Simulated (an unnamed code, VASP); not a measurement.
One calculation of VN, two programs

```
V N
1.0
     2.87993    0.00000    0.00000
     0.00000    2.87993    0.00000
     0.00000    0.00000   25.18210
V N
6 6
Direct
  0.50000 0.50000 0.30238
  0.00000 0.00000 0.37489
  0.50000 0.50000 0.46301
  0.00000 0.00000 0.53699
  0.50000 0.50000 0.62511
  0.00000 0.00000 0.69762
  0.00000 0.00000 0.29168
  0.50000 0.50000 0.37836
  0.00000 0.00000 0.45746
  0.50000 0.50000 0.54254
  0.00000 0.00000 0.62164
  0.50000 0.50000 0.70832
```

Alike in both runs: functional PBEsol; k mesh 12 × 12 × 1; occupations gaussian, width 0.1 eV; no spin polarisation.

The unnamed code relaxed the structure, and its values are those at the end. VASP's run is a single point on that final structure, the one shown.

```csv
,VASP,unnamed code
version,VASP 6.6.1,unnamed code
potentials or method,"VASP PAW PBE potentials, release 64 (V_sv, N)","scalar-relativistic, plane waves, PAW"
plane-wave cutoff (eV),520,420
valence electrons in the cell,108,108
```

The unnamed code gave:

| Quantity | Value |
| --- | --- |
| gap on the k mesh at the Fermi level (eV) | none |
| rms of the force components (eV/Å) | 0.002 |

Q: Estimate VASP's values.

A: gap on the k mesh at the Fermi level (eV): none; rms of the force components (eV/Å): 0.020.

VASP's potentials were made for PBE, not for PBEsol. A gap of «none» marks a metal or a gap that the smearing closes. The unnamed code's warnings: xc potential rough in thin density.

Time and hardware:

|  | unnamed code | VASP |
| --- | --- | --- |
| wall time | 9.2 min | not given |
| run on | 1 thread | 1 core |
| processor | Intel Xeon at 2.5 GHz (Skylake/Cascade Lake) | Intel Xeon 8259CL |
| launch command | `dft run input.yaml --threads 1 --pin off --max-ram 2560MiB --backend cpu --events-out ev --progress --plain --runs-dir out` | `mpirun -np 1 vasp_std > vasp.out` |

Each time is that of a single run on a host shared with other jobs, which can slow it. The unnamed code's time covers its whole relaxation, of 6 steps. The unnamed code was a development build. These times show the scale of the cost.
